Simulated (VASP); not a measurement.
InAs, 4 atoms in the cell. The cell holds a slab with vacuum, 4 atoms: a = 4.335 Å, b = 4.335 Å, c = 18.839 Å, α = 90.00°, β = 90.00°, γ = 120.00°. 

| Quantity | Value |
| --- | --- |
| Program | VASP 6.6.1 |
| Task | single point |
| Functional | PBE |
| Dispersion | D3(BJ) |
| Potentials or basis | VASP PAW PBE potentials, release 64 (In_d, As) |
| Cutoff | 400 eV |
| k mesh | 6 × 6 × 1 |
| Occupations | gaussian, width 0.05 eV |
| Spin | no spin polarisation |
| Dipole correction | yes |
| Further INCAR settings | ALGO = Normal; EDIFF = 1e-06; NBANDS = 26; NELMDL = -8 |

Potentials or basis: VASP PAW PBE potentials, release 64 (In_d, As).

The run is started by

```bash
$ cat potpaw_PBE.64/In_d/POTCAR potpaw_PBE.64/As/POTCAR > POTCAR
$ mpirun -np 1 vasp_std > vasp.out
```

Hardware: 1 thread of Intel(R) Xeon(R) Platinum 8488C (Sapphire Rapids), on a shared host.

Q: Estimate the wall time of this run.

A: It took 54 s on 1 thread of Intel(R) Xeon(R) Platinum 8488C (Sapphire Rapids), with other jobs on the host, peak memory 0.31 GiB. Counts: scf iterations 25, k points 7.
